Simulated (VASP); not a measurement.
# Ba (Pm-3m) in VASP: single point with LDA

Aim: the single point of Ba with LDA.

Program: VASP 6.6.1. These are calculated values, not measurements. Logs are shortened: lines on timing, memory, paths and dates and some standing lists are left out, and cuts for length are marked.

## Step 1: The cell of the first run

The structure is cubic, space group Pm-3m (No. 221). Conventional cell: a = 4.428 Å, b = 4.428 Å, c = 4.428 Å, α = 90.00°, β = 90.00°, γ = 90.00°. Within 5.8 Å of Ba (site symmetry m-3m) lie 6 Ba at 4.43 Å.

## Step 2: Single point, LDA

File INCAR:

```
PREC = Accurate
ENCUT = 500
EDIFF = 1E-6
ISMEAR = 1
SIGMA = 0.05
LREAL = False
LASPH = True
NELM = 120
ALGO = Normal
ISIF = 2
LWAVE = False
LCHARG = False
NBANDS = 11
GGA_COMPAT = False
```

File KPOINTS:

```
Automatic mesh
0
Gamma
  5 5 5
```

File POSCAR:

```
Ba
1.0
    4.4281130000      0.0000000000      0.0000000000
    0.0000000000      4.4281130000      0.0000000000
    0.0000000000      0.0000000000      4.4281130000
Ba
1
Direct
    0.5000000000      0.5000000000      0.5000000000
```

Potentials or basis: VASP PAW LDA potentials, release 64 (Ba_sv).

On the command line:

```sh
$ cat potpaw_LDA.64/Ba_sv/POTCAR > POTCAR
$ mpirun -np 1 vasp_std > vasp.out
```

OUTCAR:

```text
PREC = Accurate
   ENCUT = 500
   EDIFF = 1E-6
   ISMEAR = 1
   LREAL = False
   LASPH = True
   NELM = 120
   ISIF = 2

 ion  position               nearest neighbor table
   1  0.500  0.500  0.500-

  LATTYP: Found a simple cubic cell.
 ALAT       =     4.4281130000

  Lattice vectors:

 A1 = (   4.4281130000,   0.0000000000,   0.0000000000)
 A2 = (   0.0000000000,   4.4281130000,   0.0000000000)
 A3 = (   0.0000000000,   0.0000000000,   4.4281130000)

Analysis of symmetry for initial positions (statically):
=====================================================================
 Subroutine PRICEL returns:
 Original cell was already a primitive cell.

 Routine SETGRP: Setting up the symmetry group for a
 simple cubic supercell.

 Subroutine GETGRP returns: Found 48 space group operations
 (whereof 48 operations were pure point group operations)
 out of a pool of 48 trial point group operations.

The static configuration has the point symmetry O_h .

Analysis of symmetry for dynamics (positions and initial velocities):
=====================================================================
 Subroutine PRICEL returns:
 Original cell was already a primitive cell.

 Routine SETGRP: Setting up the symmetry group for a
 simple cubic supercell.

 Subroutine GETGRP returns: Found 48 space group operations
 (whereof 48 operations were pure point group operations)
 out of a pool of 48 trial point group operations.

The dynamic configuration has the point symmetry O_h .

 Subroutine INISYM returns: Found 48 space group operations
 (whereof 48 operations are pure point group operations),
 and found     1 'primitive' translations

----------------------------------------------------------------------------------------

                                     Primitive cell

  volume of cell :      86.8273

  direct lattice vectors                    reciprocal lattice vectors
     4.428113000  0.000000000  0.000000000     0.225829829  0.000000000  0.000000000
     0.000000000  4.428113000  0.000000000     0.000000000  0.225829829  0.000000000
     0.000000000  0.000000000  4.428113000     0.000000000  0.000000000  0.225829829

  length of vectors
     4.428113000  4.428113000  4.428113000     0.225829829  0.225829829  0.225829829

  position of ions in fractional coordinates (direct lattice)
     0.500000000  0.500000000  0.500000000

  ion indices of the primitive-cell ions
   primitive index   ion index
                 1           1

----------------------------------------------------------------------------------------

 KPOINTS: Automatic mesh

Automatic generation of k-mesh.
 Grid dimensions read from file:
 generate k-points for:    5    5    5

 Generating k-lattice:

  Cartesian coordinates                     Fractional coordinates (reciprocal lattice)
     0.045165966  0.000000000  0.000000000     0.200000000  0.000000000  0.000000000
     0.000000000  0.045165966  0.000000000     0.000000000  0.200000000  0.000000000
     0.000000000  0.000000000  0.045165966     0.000000000  0.000000000  0.200000000

  Length of vectors
     0.045165966  0.045165966  0.045165966

  Shift w.r.t. Gamma in fractional coordinates (k-lattice)
     0.000000000  0.000000000  0.000000000

 Subroutine IBZKPT returns following result:
 ===========================================

 Found     10 irreducible k-points:

 Following reciprocal coordinates:
            Coordinates               Weight
  0.000000  0.000000  0.000000      1.000000
  0.200000  0.000000  0.000000      6.000000
  0.400000  0.000000  0.000000      6.000000
  0.200000  0.200000  0.000000     12.000000
  0.400000  0.200000  0.000000     24.000000
  0.400000  0.400000  0.000000     12.000000
  0.200000  0.200000  0.200000      8.000000
  0.400000  0.200000  0.200000     24.000000
  0.400000  0.400000  0.200000     24.000000
  0.400000  0.400000  0.400000      8.000000
   k-points           NKPTS =     10   k-points in BZ     NKDIM =     10   number of bands    NBANDS=     11
   number of dos      NEDOS =    301   number of ions     NIONS =      1
   total plane-waves  NPLWV =  32768
   dimension x,y,z NGX =    32 NGY =   32 NGZ =   32
   dimension x,y,z NGXF=    64 NGYF=   64 NGZF=   64
   ions per type =               1
   NGX,Y,Z   is equivalent  to a cutoff of  12.01, 12.01, 12.01 a.u.
   NGXF,Y,Z  is equivalent  to a cutoff of  24.03, 24.03, 24.03 a.u.
 SYSTEM =  unknown system
   PREC   = accura    normal or accurate (medium, high low for compatibility)
   ISTART =      0    job   : 0-new  1-cont  2-samecut
   ICHARG =      2    charge: 1-file 2-atom 10-const
   ISPIN  =      1    spin polarized calculation?
   LNONCOLLINEAR =      F non collinear calculations
   LSORBIT =      F    spin-orbit coupling
   LASPH  =      T    aspherical Exc in radial PAW
   ENCUT  =  500.0 eV  36.75 Ry    6.06 a.u.   8.07  8.07  8.07*2*pi/ulx,y,z
   NELM   =    120;   NELMIN=  2; NELMDL= -5     # of ELM steps
   EDIFF  = 0.1E-05   stopping-criterion for ELM
   LREAL  =      F    real-space projection
   EDIFFG = 0.1E-04   stopping-criterion for IOM
   NSW    =      0    number of steps for IOM
   IBRION =     -1    ionic relax: 0-MD 1-quasi-New 2-CG
   NFREE  =      0    steps in history (QN), initial steepest desc. (CG)
   ISIF   =      2    stress and relaxation
   ISYM   =      2    0-nonsym 1-usesym 2-fastsym
   POTIM  = 0.5000    time-step for ionic-motion
   TEBEG  =    0.0;   TEEND  =   0.0 temperature during run
   PSTRESS=    0.0 pullay stress
   NELECT =      10.0000    total number of electrons
   NUPDOWN=      -1.0000    fix difference up-down
   EMIN   =  10.00;   EMAX   =-10.00  energy-range for DOS
   EFERMI =   0.00;   METHOD = LEGACY
   ISMEAR =     1;   SIGMA  =   0.05  broadening in eV -4-tet -1-fermi 0-gaus
   EFERMI_NEDOS =   21; number of points for ismear=-14 and -15
   IALGO  =     38    algorithm
   IMIX   =      4    mixing-type and parameters
     AMIX     =   0.40;   BMIX     =  1.00
     AMIX_MAG =   1.60;   BMIX_MAG =  1.00
  volume/ion in A,a.u.               =      86.83       585.94
  Fermi-wavevector in a.u.,A,eV,Ry     =   0.796507  1.505180  8.631849  0.634423
  Thomas-Fermi vector in A             =   1.903043
   LORBIT       =      0    0 simple, 1 ext, 2 COOP (PROOUT), +10 PAW based schemes
   GGA     = CA    functional components
   LHFCALC =     F    Hartree Fock is set to
   AEXX    =    0.0000 exact exchange contribution
   IVDW    =     0    specifies the selected vdW correction
   LEPSILON=     F    determine dielectric tensor
   LRPA    =     F    only Hartree local field effects (RPA)
 non-spin polarized calculation
 Methfessel and Paxton  Order N= 1 SIGMA  =   0.05
  energy-cutoff  :      500.00
  volume of cell :       86.83
 maximum number of plane-waves:      2230
   NGX = 17   NGY = 17   NGZ = 17

 number of electron      10.0000002 magnetization

 Free energy of the ion-electron system (eV)
  ---------------------------------------------------
  ext. energy  EPLUGINS =         0.00000000
  ---------------------------------------------------
  free energy    TOTEN  =        -1.66235557 eV

  energy without entropy =       -1.66039018  energy(sigma->0) =       -1.66170044

 E-fermi :   0.5293     XC(G=0):  -6.6124

 val. band max:        0.5247354738   @ k =   0.4000   0.4000   0.4000
 cond. band min:       0.5435954166   @ k =   0.4000   0.4000   0.0000
 fundamental gap:      0.0188599427
 Fermi energy:         0.5293149205

 k-point     1 :       0.0000    0.0000    0.0000
  band No.  band energies     occupation
      1     -29.0623      2.00000
      2     -14.0924      2.00000
      3     -14.0924      2.00000
      4     -14.0924      2.00000
      5      -1.9713      2.00000
      6       0.5595      0.15692
      7       0.5595      0.15692
      8       3.8716      0.00000
      9       3.8716      0.00000
     10       3.8716      0.00000
     11       6.3216      0.00000

 k-point     2 :       0.2000    0.0000    0.0000
  band No.  band energies     occupation
      1     -29.0572      2.00000
      2     -14.1839      2.00000
      3     -14.0847      2.00000
      4     -14.0847      2.00000
      5      -1.5753      2.00000
      6       0.6780     -0.00022
      7       0.8438     -0.00000
      8       3.2141      0.00000
      9       3.2141      0.00000
     10       3.9231      0.00000
     11       5.0558      0.00000

 k-point     3 :       0.4000    0.0000    0.0000
  band No.  band energies     occupation
      1     -29.0491      2.00000
      2     -14.3265      2.00000
      3     -14.0722      2.00000
      4     -14.0722      2.00000
      5      -0.7340      2.00000
      6       0.8958     -0.00000
      7       0.9218     -0.00000
      8       2.5393      0.00000
      9       2.5393      0.00000
     10       4.0101      0.00000
     11       4.7686      0.00000

 k-point     4 :       0.2000    0.2000    0.0000
  band No.  band energies     occupation
      1     -29.0523      2.00000
      2     -14.1778      2.00000
      3     -14.1723      2.00000
      4     -14.0771      2.00000
      5      -1.1838      2.00000
      6       0.8432     -0.00000
      7       1.1098     -0.00000
      8       2.4613      0.00000
      9       3.1948      0.00000
     10       3.4154      0.00000
     11       5.7901      0.00000
[... 43 lines left out ...]
 k-point     8 :       0.4000    0.2000    0.2000
  band No.  band energies     occupation
      1     -29.0392      2.00000
      2     -14.3055      2.00000
      3     -14.1545      2.00000
      4     -14.1497      2.00000
      5       0.0083      2.00000
      6       0.9087     -0.00000
      7       1.4471     -0.00000
      8       1.8468      0.00000
      9       2.7735      0.00000
     10       3.0223      0.00000
     11       5.3659      0.00000

 k-point     9 :       0.4000    0.4000    0.2000
  band No.  band energies     occupation
      1     -29.0313      2.00000
      2     -14.2895      2.00000
      3     -14.2875      2.00000
      4     -14.1384      2.00000
      5       0.2357      2.00000
      6       1.0738     -0.00000
      7       1.5181     -0.00000
      8       1.8094      0.00000
      9       3.2301      0.00000
     10       3.2571      0.00000
     11       5.4989      0.00000

 k-point    10 :       0.4000    0.4000    0.4000
  band No.  band energies     occupation
      1     -29.0234      2.00000
      2     -14.2739      2.00000
      3     -14.2713      2.00000
      4     -14.2713      2.00000
      5       0.5247      1.15430
      6       0.8356     -0.00000
      7       0.8356     -0.00000
      8       3.4843      0.00000
      9       3.4843      0.00000
     10       3.5516      0.00000
     11       4.7991      0.00000

------------------------ aborting loop because EDIFF is reached ----------------------------------------

  FORCE on cell =-STRESS in cart. coord.  units (eV):
  Direction    XX          YY          ZZ          XY          YZ          ZX
  --------------------------------------------------------------------------------------
  -------------------------------------------------------------------------------------
  Total       -1.0604547     -1.0604547     -1.0604547     -0.0000000      0.0000000     -0.0000000
  in kB      -19.5680073    -19.5680073    -19.5680073     -0.0000000      0.0000000     -0.0000000
  external PRESSURE =     -19.5680073 kB  Pullay stress =       0.0000000 kB

 VOLUME and BASIS-vectors are now :
 -----------------------------------------------------------------------------
  energy-cutoff  :      500.00
  volume of cell :       86.83
      direct lattice vectors                 reciprocal lattice vectors
     4.428113000  0.000000000  0.000000000     0.225829829  0.000000000  0.000000000
     0.000000000  4.428113000  0.000000000     0.000000000  0.225829829  0.000000000
     0.000000000  0.000000000  4.428113000     0.000000000  0.000000000  0.225829829

 POSITION                                       TOTAL-FORCE (eV/Angst)
 -----------------------------------------------------------------------------------
      2.21406      2.21406      2.21406         0.000000      0.000000      0.000000
 -----------------------------------------------------------------------------------
    total drift:                                0.000000     -0.000000     -0.000000

  FREE ENERGIE OF THE ION-ELECTRON SYSTEM (eV)
  ---------------------------------------------------
  free  energy   TOTEN  =        -1.6623555709 eV

  energy  without entropy=       -1.6603901831  energy(sigma->0) =       -1.66170044
```

It took 2.4 s on 1 thread of Intel Xeon 6975P-C (Granite Rapids), shared host; peak memory 0.15 GiB.

Results:

| Quantity | Value |
| --- | --- |
| Free energy | -1.6624 eV |
| Pressure | -2.0 GPa |
| Band gap on the k mesh | 0.02 eV, indirect (least direct gap 0.31 eV) |

Caveat: spin-orbit coupling is left out, which moves the levels of the heavy elements. A k mesh can miss the band edges.
